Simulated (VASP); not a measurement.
A run of VASP 6.6.1 is set up as follows.

INCAR

```
PREC     = Accurate       # precision mode
ENCUT    = 520            # plane-wave cutoff, eV
EDIFF    = 1E-7           # SCF threshold, eV
ISMEAR   = -1             # smearing method
SIGMA    = 0.1            # smearing width, eV
LREAL    = F              # projectors in reciprocal space
LASPH    = T              # aspherical terms in the spheres
NELM     = 80             # most SCF steps
ALGO     = Normal         # electronic algorithm
ISIF     = 2              # what is computed and relaxed
LWAVE    = F              # write WAVECAR
LCHARG   = T              # write CHGCAR
GGA      = B5             # functional
ALDAX    = 1.0          
AGGAX    = 1.0          
AGGAC    = 1.0          
ALDAC    = 0.0          
LELF     = T              # ELF
LVHAR    = T            
NBANDS   = 14             # bands
```

KPOINTS

```
Automatic mesh
0
Gamma
  9 9 14
```

POSCAR

```
P
1.0
    4.7399732064      0.0000000000      0.0000000000
   -2.3699866032      4.1049372100      0.0000000000
    0.0000000000      0.0000000000      2.5516507633
P
3
Direct
    0.0000000000      1.0000000000      0.0000000000
    0.3333333333      0.6666666667      0.5000000000
    0.6666666667      0.3333333333      0.5000000000
```

Potentials or basis: VASP PAW PBE potentials, release 64 (P).

Run with:

```sh
$ cat potpaw_PBE.64/P/POTCAR > POTCAR
$ mpirun -np 1 vasp_std > vasp.out
```

Task: Predict the pressure.

Result: -0.1 GPa.

Task: Predict the band gap on the k mesh.

Result: Zero (an odd number of electrons rules out a gap without spin polarisation).

Stress tensor (GPa, compression positive):
```
 0.12  0.00  0.00
 0.00  0.12  0.00
 0.00  0.00 -0.41
```

Caveat: the PAW data sets were made with another functional, which shifts forces and pressure a little; an odd number of electrons without spin polarisation forces a metal; a magnetic or distorted state may lie lower.

Timing: the BLYP single point behind this (3 atoms in its input) took 75 s on one MPI rank of Intel Xeon (Emerald Rapids). The host was shared, so the time is rough.
